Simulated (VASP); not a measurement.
A run of VASP 6.6.1:

File INCAR:

```
SYSTEM = WAu
PREC = Accurate
ENCUT = 500
EDIFF = 1E-6
ISMEAR = 0
SIGMA = 0.013000000000000001
LREAL = .False.
LASPH = .True.
NELM = 120
ALGO = Normal
ISIF = 2
LWAVE = .False.
LCHARG = .False.
GGA = PE
NBANDS = 20
GGA_COMPAT = .False.
```

The input KPOINTS:

```
regular mesh
0
Gamma
  8 8 8
  0 0 0
```

The input POSCAR:

```
WAu
1.0
    0.0000000000      2.7479792600      2.7479792600
    2.7479792600      0.0000000000      2.7479792600
    2.7479792600      2.7479792600      0.0000000000
W Au
1 1
Direct
    0.0000000000      0.0000000000      0.0000000000
    0.7500000000      0.7500000000      0.7500000000
```

Potentials or basis: VASP PAW PBE potentials, release 64 (W_sv, Au).

Command:

```sh
$ cat potpaw_PBE.64/W_sv/POTCAR potpaw_PBE.64/Au/POTCAR > POTCAR
$ mpirun -np 1 vasp_std > vasp.out
```

Hardware: 1 thread of Intel Xeon 8481C, on a shared host.

Q: How long does it take, and how much memory?

A: Run time: 18 s on 1 thread of Intel Xeon 8481C (shared host), peak memory 0.17 GiB. Counts: scf iterations 12, k points 29.
